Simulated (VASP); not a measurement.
Here is a VASP 6.6.1 calculation.

The input INCAR:

```
  PREC = Accurate
  ENCUT = 500
  EDIFF = 1E-6
  ISMEAR = 0
  SIGMA = 0.05
  LREAL = False
  LASPH = True
  NELM = 120
  ALGO = Normal
  ISIF = 2
  LWAVE = False
  LCHARG = True
  GGA = CA
  LELF = True
  LVHAR = True
  NBANDS = 21
  GGA_COMPAT = False
```

File KPOINTS:

```
regular mesh
0
Gamma
  16 16 16
```

The input POSCAR:

```
Sn
1.0
   -2.8934350820      2.8934350820      1.5623024871
    2.8934350820     -2.8934350820      1.5623024871
    2.8934350820      2.8934350820     -1.5623024871
Sn
2
Direct
    0.7500000000      0.2500000000      0.5000000000
    0.0000000000      0.0000000000      0.0000000000
```

Potentials or basis: VASP PAW LDA potentials, release 64 (Sn_d).

The run is started by

```bash
$ cat potpaw_LDA.64/Sn_d/POTCAR > POTCAR
$ mpirun -np 1 vasp_std > vasp.out
```

(1) Estimate the pressure.

(2) Estimate the band gap on the k mesh.

## Answers

(1) 0.0 GPa.

(2) zero (bands 14 and 15 overlap by 4.42 eV).

Caveat: spin-orbit coupling is left out, which moves the levels of the heavy elements.

Timing: the LDA single point behind this (2 atoms in its input) took 4.3 min on one MPI rank of virtual AMD Turin. The host was shared with other jobs, which can slow a run.
